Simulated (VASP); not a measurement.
Si: single point with PBE

Si:

```
Si
1.0
     2.62921    0.00000    0.00000
    -1.31461    2.27696    0.00000
     0.00000    0.00000    2.51784
Si
1
Direct
  0.00000 0.00000 0.00000
```

This isn't the form of Si at room conditions, which is diamond.

```
Program                : VASP 6.6.1
Task                   : single point
Functional             : PBE
Potentials or basis    : VASP PAW PBE potentials, release 64 (Si)
Cutoff                 : 500 eV
k mesh                 : 12 × 12 × 12
Occupations            : methfessel-paxton, width 0.05 eV
Spin                   : no spin polarisation
Dipole correction      : no
Further INCAR settings : ALGO = Normal; EDIFF = 1e-06; NBANDS = 8
```

The pressure is 0.0 GPa and the band gap on the k mesh is zero (bands 2 and 3 overlap by 11.71 eV).

Levels at points of the mesh, in eV from the Fermi level:
```
           k point  band 1  band 2  band 3  band 4  band 5  band 6
(0.00, 0.00, 0.00)  -13.91    7.30    7.30   10.41   10.41   12.35
(0.50, 0.00, 0.00)   -7.44   -6.64    5.24    6.62   12.12   14.56
(0.00, 0.00, 0.50)   -9.36   -7.05   13.71   13.71   14.87   14.87
(0.50, 0.00, 0.50)   -3.05   -2.11   -1.96    1.58    8.61   12.14
```

It took 6.7 s on 1 thread of Intel(R) Xeon(R) Platinum 8259CL CPU @ 2.50GHz (Skylake/Cascade Lake), with other jobs on the host, peak memory 0.12 GiB.
